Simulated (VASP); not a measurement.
A run of VASP 6.6.1:

File POSCAR:

```
BeS
1.0
    0.0000000000      2.4342241130      2.4342241130
    2.4342241130      0.0000000000      2.4342241130
    2.4342241130      2.4342241130      0.0000000000
Be S
1 1
Direct
    0.0020540426      0.0020540426      0.0020540426
    0.7500000000      0.7500000000      0.7500000000
```

Contents of INCAR.step1:

```
PREC = Accurate
ENCUT = 520
ISMEAR = 0
SIGMA = 0.01
LREAL = F
LASPH = T
NELM = 60
NBANDS = 11
GGA = PE
ALGO = Normal
EDIFF = 1E-4
LWAVE = T
LCHARG = F
```

The input INCAR.step2:

```
PREC = Accurate
ENCUT = 520
EDIFF = 1E-7
ISMEAR = 0
SIGMA = 0.01
LREAL = F
LASPH = T
NELM = 60
ALGO = Normal
ISIF = 2
LWAVE = F
LCHARG = F
METAGGA = R2SCAN
LMIXTAU = T
NBANDS = 11
ISTART = 1
```

The input KPOINTS:

```
regular mesh
0
Gamma
  8 8 8
```

Potentials or basis: VASP PAW PBE potentials, release 64 (Be, S).

Run with:

```bash
$ cat potpaw_PBE.64/Be/POTCAR potpaw_PBE.64/S/POTCAR > POTCAR
$ cp INCAR.step1 INCAR
$ mpirun -np 1 vasp_std > vasp.out
$ cp INCAR.step2 INCAR
$ mpirun -np 1 vasp_std > vasp.out
```

Hardware: 1 thread of Intel(R) Xeon(R) Platinum 8488C (Sapphire Rapids), with other jobs on the host.

**Question.** Estimate the wall time of this run.

**Answer.** Run time: 57 s on 1 thread of Intel(R) Xeon(R) Platinum 8488C (Sapphire Rapids), on a shared host, peak memory 0.16 GiB. Counts: k points 65.
